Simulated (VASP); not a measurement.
Set up this calculation in VASP 6.6.1, as the native input.

```
Task                   : single point
Functional             : PBE
Potentials or basis    : VASP PAW PBE potentials, release 64 (Li_sv)
Cutoff                 : 520 eV
k mesh                 : 12 × 12 × 12
Occupations            : fermi-dirac, width 0.05 eV
Spin                   : no spin polarisation
Dipole correction      : no
Further INCAR settings : ALGO = Normal; EDIFF = 1e-06; NBANDS = 12
```

The structure of Li lies in POSCAR:

```
Li
1.0
    1.5556501629      0.8981550403      7.6135104842
   -1.5556501629      0.8981550403      7.6135104842
    0.0000000000     -1.7963100807      7.6135104842
Li
3
Direct
    0.0000000000      0.0000000000      0.0000000000
    0.2220000000      0.2220000000      0.2220000000
    0.7780000000      0.7780000000      0.7780000000
```

One way to write it, as run:

INCAR

```
SYSTEM = Li
PREC     = Accurate       ! precision mode
ENCUT    = 520            ! plane-wave cutoff, eV
EDIFF    = 1E-6           ! SCF threshold, eV
ISMEAR   = -1             ! smearing method
SIGMA    = 0.05           ! smearing width, eV
LREAL    = .FALSE.        ! projectors in reciprocal space
LASPH    = .TRUE.         ! aspherical terms in the spheres
NELM     = 60             ! most SCF steps
ALGO     = Normal         ! electronic algorithm
ISIF     = 2              ! what is computed and relaxed
LWAVE    = .FALSE.        ! write WAVECAR
LCHARG   = .FALSE.        ! write CHGCAR
GGA      = PE             ! functional
NBANDS   = 12             ! bands
```

KPOINTS

```
regular mesh
0
G
  12 12 12
  0 0 0
```

Potentials or basis: VASP PAW PBE potentials, release 64 (Li_sv).

The run is started by

```console
$ cat potpaw_PBE.64/Li_sv/POTCAR > POTCAR
$ mpirun -np 1 vasp_std > vasp.out
```

It gave:

```
Largest force          : 0.009 eV/Å
Band gap on the k mesh : zero (an odd number of electrons rules out a gap without spin polarisation)
```

It took 16 min on 1 thread of Intel Xeon 8259CL, on a shared host, peak memory 0.5 GiB.
